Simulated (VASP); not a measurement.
Write the native input for VASP 6.6.1 that does the following.

| Quantity | Value |
| --- | --- |
| Task | single point |
| Functional | PBEsol |
| Potentials or basis | VASP PAW PBE potentials, release 64 (K_sv, Mg, F) |
| Cutoff | 520 eV |
| k mesh | 6 × 6 × 6 |
| Occupations | gaussian, width 0.02 eV |
| Spin | no spin polarisation |
| Dipole correction | no |
| Further INCAR settings | ALGO = Normal; EDIFF = 1e-07; NBANDS = 24 |

The structure of KMgF3 lies in POSCAR:

```
KMgF3
1.0
    3.8715161645      0.0000000000      0.0000000000
    0.0000000000      3.8715161645      0.0000000000
    0.0000000000      0.0000000000      4.0630963458
K Mg F
1 1 3
Direct
    0.5000000000      0.5000000000      0.5000000000
    0.0000000000      0.0000000000      0.0000000000
    0.0000000000      0.5000000000      0.0000000000
    0.0000000000      0.0000000000      0.5000000000
    0.5000000000      0.0000000000      0.0000000000
```

This cell differs from its parent crystal: biaxial strain in the a-b plane: -3.0 %.

One way to write it, as run:

INCAR

```
SYSTEM = KMgF3
PREC = Accurate
ENCUT = 520
EDIFF = 1E-7
ISMEAR = 0
SIGMA = 0.02
LREAL = .False.
LASPH = .True.
NELM = 80
ALGO = Normal
ISIF = 2
LWAVE = .False.
LCHARG = .False.
GGA = PS
NBANDS = 24
```

KPOINTS

```
regular mesh
0
Gamma
  6 6 6
  0 0 0
```

Potentials or basis: VASP PAW PBE potentials, release 64 (K_sv, Mg, F).

Launch:

```console
$ cat potpaw_PBE.64/K_sv/POTCAR potpaw_PBE.64/Mg/POTCAR potpaw_PBE.64/F/POTCAR > POTCAR
$ mpirun -np 1 vasp_std > vasp.out
```

It gave:

```
Pressure               : 3.4 GPa
Band gap on the k mesh : 7.38 eV (least direct gap 7.73 eV)
```

Caveat: the cell differs from its parent crystal (biaxial strain in the a-b plane: -3.0 %); the stress differs along the axes, from -0 to 5 GPa; the PAW data sets were made with another functional, which shifts forces and pressure a little.

It took 66 s on 1 thread of Oxide Virtual Turin-like Processor, with other jobs on the host, peak memory 0.17 GiB.
